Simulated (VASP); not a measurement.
SiO2, 9 atoms in the cell. It takes space group P3_221 (No. 154, trigonal). Conventional cell: a = 4.929 Å, b = 4.929 Å, c = 5.414 Å, α = 90.00°, β = 90.00°, γ = 120.00°. Si (site symmetry 2) has 4 O at 1.61 to 1.62 Å within 2.1 Å. Within 2.1 Å of O (site symmetry 1) lie 2 Si at 1.61 to 1.62 Å. 

| Item | Value |
| --- | --- |
| Program | VASP 6.6.1 |
| Task | relaxation of the atoms |
| Functional | LDA |
| Potentials or basis | VASP PAW LDA potentials, release 64 (Si, O) |
| Cutoff | 520 eV |
| k mesh | 5 × 5 × 4 |
| Occupations | gaussian, width 0.01 eV |
| Spin | no spin polarisation |
| Dipole correction | no |
| Further INCAR settings | ALGO = Normal; EDIFF = 1e-07; IBRION = 2; EDIFFG = -0.002; NSW = 80 |

Potentials or basis: VASP PAW LDA potentials, release 64 (Si, O).

The run is started by

```bash
$ cat potpaw_LDA.64/Si/POTCAR potpaw_LDA.64/O/POTCAR > POTCAR
$ mpirun -np 1 vasp_std > vasp.out
```

Hardware: 1 thread of Intel Xeon 8259CL, on a shared host.

Problem. How long does it take, and how much memory?

Solution. Wall time 9.6 min on 1 thread of Intel Xeon 8259CL, with other jobs on the host, peak memory 0.21 GiB. Counts: scf iterations 72, k points 17, ion steps 13.
